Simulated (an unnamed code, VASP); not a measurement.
# W: VASP beside the unnamed code

Contents of INCAR:

```
PREC     = Accurate       # precision mode
ENCUT    = 520            # plane-wave cutoff, eV
EDIFF    = 1E-6           # SCF threshold, eV
ISMEAR   = 0              # smearing method
SIGMA    = 0.15           # smearing width, eV
LREAL    = False          # projectors in reciprocal space
LASPH    = True           # aspherical terms in the spheres
NELM     = 100            # most SCF steps
ALGO     = Fast           # electronic algorithm
ISIF     = 2              # what is computed and relaxed
LWAVE    = False          # write WAVECAR
LCHARG   = False          # write CHGCAR
GGA      = PS             # functional
NBANDS   = 66             # bands
```

File KPOINTS:

```
regular mesh
0
Gamma
  8 8 8
```

Contents of POSCAR:

```
W
1.0
    5.4346068880      0.0000000000      0.0000000000
    0.0000000000      5.4346068880      0.0000000000
    0.0000000000      0.0000000000      4.8307616782
W
8
Direct
    0.0000000000      0.0000000000      0.0000000000
    0.5000000000      0.5000000000      0.5000000000
    0.0000000000      0.5000000000      0.2500000000
    0.0000000000      0.5000000000      0.7500000000
    0.2500000000      0.0000000000      0.5000000000
    0.7500000000      0.0000000000      0.5000000000
    0.5000000000      0.7500000000      0.0000000000
    0.5000000000      0.2500000000      0.0000000000
```

Input for the unnamed code:

```yaml
crystal:
  lattice:
    - [5.434606888, 0.0, 0.0]
    - [0.0, 5.434606888, 0.0]
    - [0.0, 0.0, 4.8307616782]
  atoms:
    - { symbol: W, position: [0.0, 0.0, 0.0] }
    - { symbol: W, position: [0.5, 0.5, 0.5] }
    - { symbol: W, position: [0.0, 0.5, 0.25] }
    - { symbol: W, position: [0.0, 0.5, 0.75] }
    - { symbol: W, position: [0.25, 0.0, 0.5] }
    - { symbol: W, position: [0.75, 0.0, 0.5] }
    - { symbol: W, position: [0.5, 0.75, 0.0] }
    - { symbol: W, position: [0.5, 0.25, 0.0] }
basis:
  ecutwfc: 420
kpoints:
  mp_grid: { grid: [8, 8, 8] }
hamiltonian:
  xc: pbesol
scf:
  occupations: { method: gaussian, width: 0.15 }
output:
  forces: true
  stress: true
  eigenvalues: true
  write_density: true
  write_potential: true
  elf: true
  volumetric_format: npy
```

Change from the starting cell: strain +0.080 along x and y, -0.040 along z, atoms carried along.

Alike in both runs: task single point; functional PBEsol; k mesh 8 × 8 × 8; occupations gaussian, width 0.15 eV; no spin polarisation.

```csv
,VASP,unnamed code
version,VASP 6.6.1,unnamed code
potentials or method,"VASP PAW PBE potentials, release 64 (W_sv)","scalar-relativistic, plane waves, PAW"
plane-wave cutoff (eV),520,420
valence electrons in the cell,112,112
```

The unnamed code gave:

| Quantity | Value |
| --- | --- |
| gap on the k mesh at the Fermi level (eV) | none |
| pressure (GPa) | -24.4 |
| traceless stress, the component that is largest in VASP (GPa) | 24.34 |
| rms of the force components (eV/Å) | 0.003 |

Question: Estimate VASP's values.

Answer: gap on the k mesh at the Fermi level (eV): none; pressure (GPa): -24.0; traceless stress, the component that is largest in VASP (GPa): 24.80; rms of the force components (eV/Å): 0.005.

VASP's potentials were made for PBE, not for PBEsol. Atom by atom the forces differ by 0.002 eV/Å (rms over components). A gap of «none» marks a metal or a gap that the smearing closes.

Spin-orbit coupling is off throughout.

Time and hardware:

- unnamed code: 23 s of wall time on 2 threads of an Arm Neoverse V2, started by `dft run input.yaml --threads 2 --pin off --max-ram 5120MiB --backend cpu --events-out ev --progress --plain --runs-dir out`.

Each run was timed once on a host shared with other jobs, which can slow it. A time includes anything else that the run computed. The unnamed code was a development build.
